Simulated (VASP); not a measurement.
# AcSb3 (Pm-3m) in VASP: a series of runs, part 3 of 3

VASP 6.6.1. Earlier steps stand in the parts before.

### Step 5. Single point, PBEsol (29.08 Å³/atom)

This run uses another cell than the first one, of 29.08 Å³/atom.

The input, INCAR:

```
SYSTEM = AcSb3
PREC     = Accurate       ! precision mode
ENCUT    = 500            ! plane-wave cutoff, eV
EDIFF    = 1E-6           ! SCF threshold, eV
ISMEAR   = 0              ! smearing method
SIGMA    = 0.05           ! smearing width, eV
LREAL    = .False.        ! projectors in reciprocal space
LASPH    = .True.         ! aspherical terms in the spheres
NELM     = 200            ! most SCF steps
ALGO     = Normal         ! electronic algorithm
ISIF     = 2              ! what is computed and relaxed
LWAVE    = .False.        ! write WAVECAR
LCHARG   = .True.         ! write CHGCAR
GGA      = PS             ! functional
LELF     = .True.         ! ELF
LVHAR    = .True.       
NBANDS   = 21             ! bands
GGA_COMPAT= .False.      
LMAXMIX  = 6              ! l up to which the mixer works
```

The input, KPOINTS:

```
regular mesh
0
Gamma
  6 6 6
  0 0 0
```

The input, POSCAR:

```
AcSb3
1.0
    4.8816780251      0.0000000000      0.0000000000
    0.0000000000      4.8816780251      0.0000000000
    0.0000000000      0.0000000000      4.8816780251
Ac Sb
1 3
Direct
    0.0000000000      0.0000000000      0.0000000000
    0.0000000000      0.5000000000      0.5000000000
    0.5000000000      0.5000000000      0.0000000000
    0.5000000000      0.0000000000      0.5000000000
```

Potentials or basis: VASP PAW PBE potentials, release 64 (Ac, Sb).

The run is started by

```console
$ cat potpaw_PBE.64/Ac/POTCAR potpaw_PBE.64/Sb/POTCAR > POTCAR
$ mpirun -np 1 vasp_std > vasp.out
```

OUTCAR:

```text
SYSTEM = AcSb3
   PREC = Accurate
   ENCUT = 500
   EDIFF = 1E-6
   ISMEAR = 0
   LREAL = .False.
   LASPH = .True.
   NELM = 200
   ISIF = 2
   GGA = PS

 ion  position               nearest neighbor table
   1  0.000  0.000  0.000-   2 3.45   3 3.45   4 3.45   2 3.45   4 3.45   2 3.45   3 3.45   2 3.45
                             3 3.45   4 3.45   4 3.45   3 3.45
   2  0.000  0.500  0.500-   1 3.45   3 3.45   4 3.45   1 3.45   3 3.45   1 3.45   4 3.45   1 3.45
                             3 3.45   4 3.45   3 3.45   4 3.45
   3  0.500  0.500  0.000-   1 3.45   2 3.45   4 3.45   2 3.45   4 3.45   1 3.45   4 3.45   4 3.45
                             1 3.45   2 3.45   2 3.45   1 3.45
   4  0.500  0.000  0.500-   1 3.45   2 3.45   3 3.45   1 3.45   3 3.45   2 3.45   3 3.45   3 3.45
                             1 3.45   2 3.45   1 3.45   2 3.45

  LATTYP: Found a simple cubic cell.
 ALAT       =     4.8816780251

  Lattice vectors:

 A1 = (   4.8816780251,   0.0000000000,   0.0000000000)
 A2 = (   0.0000000000,   4.8816780251,   0.0000000000)
 A3 = (   0.0000000000,   0.0000000000,   4.8816780251)

Analysis of symmetry for initial positions (statically):
=====================================================================
 Subroutine PRICEL returns:
 Original cell was already a primitive cell.

 Routine SETGRP: Setting up the symmetry group for a
 simple cubic supercell.

 Subroutine GETGRP returns: Found 48 space group operations
 (whereof 48 operations were pure point group operations)
 out of a pool of 48 trial point group operations.

The static configuration has the point symmetry O_h .

Analysis of symmetry for dynamics (positions and initial velocities):
=====================================================================
 Subroutine PRICEL returns:
 Original cell was already a primitive cell.

 Routine SETGRP: Setting up the symmetry group for a
 simple cubic supercell.

 Subroutine GETGRP returns: Found 48 space group operations
 (whereof 48 operations were pure point group operations)
 out of a pool of 48 trial point group operations.

The dynamic configuration has the point symmetry O_h .

[... 119 lines left out ...]
  Fermi-wavevector in a.u.,A,eV,Ry     =   0.993490  1.877424 13.429254  0.987022
  Thomas-Fermi vector in A             =   2.125375
   LORBIT       =      0    0 simple, 1 ext, 2 COOP (PROOUT), +10 PAW based schemes
   GGA     = PS    functional components
   LHFCALC =     F    Hartree Fock is set to
   AEXX    =    0.0000 exact exchange contribution
   IVDW    =     0    specifies the selected vdW correction
   LEPSILON=     F    determine dielectric tensor
   LRPA    =     F    only Hartree local field effects (RPA)
 non-spin polarized calculation
 Gauss-broadening in eV      SIGMA  =   0.05
  energy-cutoff  :      500.00
  volume of cell :      116.33
 maximum number of plane-waves:      3016
 NGX is ok and might be reduce to    36
   NGX = 17   NGY = 17   NGZ = 17

 number of electron      25.9999997 magnetization

 Free energy of the ion-electron system (eV)
  ---------------------------------------------------
  ext. energy  EPLUGINS =         0.00000000
  ---------------------------------------------------
  free energy    TOTEN  =       -20.63678682 eV

  energy without entropy =      -20.63254958  energy(sigma->0) =      -20.63466820

 E-fermi :   8.1285     XC(G=0): -10.3579

 val. band max:        8.1140564598   @ k =   0.1667   0.1667   0.1667
 cond. band min:       8.1342972622   @ k =   0.5000   0.5000   0.1667
 fundamental gap:      0.0202408024
 Fermi energy:         8.1284612832

 k-point     1 :       0.0000    0.0000    0.0000
  band No.  band energies     occupation
      1     -27.0325      2.00000
      2      -6.9072      2.00000
      3      -6.9072      2.00000
      4      -6.9072      2.00000
      5      -3.5361      2.00000
      6       0.3850      2.00000
[... 469 lines left out ...]
     20      11.9938      0.00000
     21      11.9938      0.00000

------------------------ aborting loop because EDIFF is reached ----------------------------------------

  FORCE on cell =-STRESS in cart. coord.  units (eV):
  Direction    XX          YY          ZZ          XY          YZ          ZX
  --------------------------------------------------------------------------------------
  -------------------------------------------------------------------------------------
  Total       -0.8067374     -0.8067374     -0.8067374     -0.0000000      0.0000000     -0.0000000
  in kB      -11.1105460    -11.1105460    -11.1105460     -0.0000000      0.0000000     -0.0000000
  external PRESSURE =     -11.1105460 kB  Pullay stress =       0.0000000 kB

 VOLUME and BASIS-vectors are now :
 -----------------------------------------------------------------------------
  energy-cutoff  :      500.00
  volume of cell :      116.33
      direct lattice vectors                 reciprocal lattice vectors
     4.881678025  0.000000000  0.000000000     0.204847594  0.000000000  0.000000000
     0.000000000  4.881678025  0.000000000     0.000000000  0.204847594  0.000000000
     0.000000000  0.000000000  4.881678025     0.000000000  0.000000000  0.204847594

 POSITION                                       TOTAL-FORCE (eV/Angst)
 -----------------------------------------------------------------------------------
      0.00000      0.00000      0.00000         0.000000      0.000000      0.000000
      0.00000      2.44084      2.44084         0.000000      0.000000      0.000000
      2.44084      2.44084      0.00000         0.000000      0.000000      0.000000
      2.44084      0.00000      2.44084         0.000000      0.000000      0.000000
 -----------------------------------------------------------------------------------
    total drift:                               -0.000000      0.000000      0.000000

  FREE ENERGIE OF THE ION-ELECTRON SYSTEM (eV)
  ---------------------------------------------------
  free  energy   TOTEN  =       -20.6367868194 eV

  energy  without entropy=      -20.6325495770  energy(sigma->0) =      -20.63466820
```

OSZICAR:

```text
N       E                     dE             d eps       ncg     rms          rms(c)
DAV:   1     0.183074501958E+03    0.18307E+03   -0.89962E+03   840   0.101E+03
DAV:   2     0.458994164095E+01   -0.17848E+03   -0.17407E+03   880   0.233E+02
DAV:   3    -0.194866013358E+02   -0.24077E+02   -0.23525E+02  1320   0.798E+01
DAV:   4    -0.207819786209E+02   -0.12954E+01   -0.12917E+01  1504   0.201E+01
DAV:   5    -0.208000829936E+02   -0.18104E-01   -0.18082E-01  1166   0.204E+00    0.144E+01
DAV:   6    -0.206687062181E+02    0.13138E+00   -0.18344E-01  1129   0.165E+00    0.825E+00
DAV:   7    -0.206403649377E+02    0.28341E-01   -0.14594E-01  1090   0.160E+00    0.502E-01
DAV:   8    -0.206366462107E+02    0.37187E-02   -0.27649E-02  1110   0.822E-01    0.142E-01
DAV:   9    -0.206368058749E+02   -0.15966E-03   -0.20060E-03  1435   0.235E-01    0.835E-02
DAV:  10    -0.206367943219E+02    0.11553E-04   -0.11223E-04  1178   0.628E-02    0.359E-02
DAV:  11    -0.206367877175E+02    0.66043E-05   -0.44531E-05  1276   0.326E-02    0.634E-03
DAV:  12    -0.206367868194E+02    0.89818E-06   -0.30197E-06  1083   0.103E-02
   1 F= -.20636787E+02 E0= -.20634668E+02  d E =-.423724E-02
```

Run time: 68 s. Hardware: 1 thread of Intel Xeon 8259CL, shared host; peak memory 0.24 GiB.

Results:

```yaml
Free_energy: -20.6368 eV
Pressure: -1.1 GPa
Band_gap_on_the_k_mesh: zero (bands 13 and 14 overlap by 3.17 eV)
```

Levels at points of the mesh, in eV from the Fermi level:
| k point | band 10 | band 11 | band 12 | band 13 | band 14 | band 15 | band 16 | band 17 |
| --- | --- | --- | --- | --- | --- | --- | --- | --- |
| (0.00, 0.00, 0.00) | -3.45 | -0.31 | -0.31 | -0.31 | 1.36 | 1.36 | 1.39 | 1.61 |
| (0.50, 0.00, 0.00) | -2.69 | -1.55 | -1.21 | -1.21 | -0.62 | 1.36 | 1.36 | 1.96 |
| (0.50, 0.50, 0.00) | -2.40 | -2.40 | -1.44 | -0.78 | -0.78 | 1.65 | 2.36 | 3.06 |
| (0.50, 0.50, 0.50) | -3.29 | -3.29 | 1.38 | 2.38 | 2.38 | 2.38 | 3.33 | 3.33 |

Caveat: the PAW data sets were made with another functional, which shifts forces and pressure a little; spin-orbit coupling is left out, which moves the levels of the heavy elements.

### Step 6. Summary

| cell | smearing | gap on the mesh (eV) | pressure (GPa) |
| --- | --- | --- | --- |
| a = 4.850 Å, 4 atoms | gaussian 0.05 eV | none | 0.1 |
| a = 4.850 Å, 4 atoms | tetrahedron | none | 0.6 |
| a = 4.882 Å, 4 atoms | gaussian 0.05 eV | none | -1.1 |

Alike in all rows: task single point; level PBEsol; potentials or basis VASP PAW PBE potentials, release 64 (Ac, Sb); no spin polarisation; k mesh 6 × 6 × 6; cutoff (eV) 500.

Caveats: the PAW data sets were made with another functional, which shifts forces and pressure a little; spin-orbit coupling is left out, which moves the levels of the heavy elements; tetrahedron occupations give inexact forces and stress in metals (at least some runs).

Total energies depend on the potentials used, so only differences within one code and one set of settings carry meaning.

The gap in the log of VASP goes by the Fermi energy; the results here count the filled bands.